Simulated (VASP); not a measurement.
# Li6Ru: single point with PBE

The system is Li6Ru.

```xyz
7
Lattice="0.0000 3.8784 3.8784 3.8784 0.0000 3.8784 3.8784 3.8784 0.0000" Properties=species:S:1:pos:R:3 pbc="T T T"
Li    1.9392    1.9392    3.8784
Li    1.9392    3.8784    1.9392
Li    1.9392    1.9392    0.0000
Li    1.9392    0.0000    1.9392
Li    3.8784    1.9392    1.9392
Li    0.0000    1.9392    1.9392
Ru    0.0000    0.0000    0.0000
```

The cell was generated, and may not be a known phase.

* Program: VASP 6.6.1
* Task: single point
* Functional: PBE
* Potentials or basis: VASP PAW PBE potentials, release 64 (Li_sv, Ru_pv)
* Cutoff: 520 eV
* k mesh: 4 × 4 × 4
* Occupations: gaussian, width 0.1 eV
* Spin: no spin polarisation
* Dipole correction: no
* Further INCAR settings: ALGO = Fast; EDIFF = 1e-07; NBANDS = 25

The band gap on the k mesh is zero (bands 16 and 17 overlap by 0.27 eV).

Levels at points of the mesh, in eV from the Fermi level:
```csv
k point,band 12,band 13,band 14,band 15,band 16,band 17,band 18,band 19,band 20,band 21
"(0.00, 0.00, 0.00)",-0.52,-0.52,-0.33,-0.33,0.04,1.15,1.15,1.15,2.98,2.98
"(0.50, 0.00, 0.00)",-1.09,-0.68,-0.68,-0.55,-0.55,1.14,1.57,1.57,2.12,3.44
"(0.50, 0.50, 0.00)",-1.47,-1.28,-0.63,-0.63,-0.44,0.69,0.69,1.60,1.64,5.61
```

It took 42 s on 1 thread of Intel(R) Xeon(R) Platinum 8488C (Sapphire Rapids) (shared host), peak memory 0.25 GiB.
